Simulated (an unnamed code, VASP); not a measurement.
# TaSi2 in VASP and in the unnamed code

```
CELL_PARAMETERS angstrom
4.78390 0.00000 0.00000
-2.39195 4.14298 0.00000
0.00000 0.00000 6.57000
ATOMIC_POSITIONS crystal
Ta 0.50000 0.00000 0.00000
Ta 0.50000 0.50000 0.66667
Ta 0.00000 0.50000 0.33333
Si 0.15897 0.31794 0.00000
Si 0.84103 0.15897 0.66667
Si 0.68206 0.84103 0.33333
Si 0.84103 0.68206 0.00000
Si 0.15897 0.84103 0.66667
Si 0.31794 0.15897 0.33333
```

Alike in both runs: task single point; functional PBE; k mesh 9 × 9 × 6; occupations gaussian, width 0.05 eV; no spin polarisation.

|  | VASP | unnamed code |
| --- | --- | --- |
| version | VASP 6.6.1 | unnamed code |
| potentials or method | VASP PAW PBE potentials, release 64 (Ta_pv, Si) | scalar-relativistic, plane waves, PAW |
| plane-wave cutoff (eV) | 520 | 500 |
| valence electrons in the cell | 57 | 63 |

|  | VASP | unnamed code | unnamed code less VASP |
| --- | --- | --- | --- |
| gap on the k mesh at the Fermi level (eV) | none | none | - |
| pressure (GPa) | 2.6 | 2.5 | -0.10 |
| traceless stress, the component that is largest in VASP (GPa) | 0.30 | 0.29 | -0.009 |
| rms of the force components (eV/Å) | 0.007 | 0.005 | -0.0023 |

Atom by atom the forces differ by 0.002 eV/Å (rms over components). A gap of «none» marks a metal or a gap that the smearing closes. VASP's potentials hold 57 valence electrons a cell and the unnamed code's 63, so a difference there can come from the potentials and not from the codes.

Neither program's run includes spin-orbit coupling.

Run times:

|  | VASP | unnamed code |
| --- | --- | --- |
| wall time | not given | 106 s |
| run on | 1 core | 2 threads |
| processor | Intel Xeon 6975P-C (Granite Rapids) | AMD EPYC 7R43 (Zen 3) |
| launch command | `mpirun -np 1 vasp_std > vasp.out` | `dft run input.yaml --threads 2 --pin off --max-ram 4096MiB --backend cpu --events-out ev --progress --plain --runs-dir out` |

Each time is that of a single run on a shared host, so it is rough. A time includes anything else that the run computed. The unnamed code was a development build.
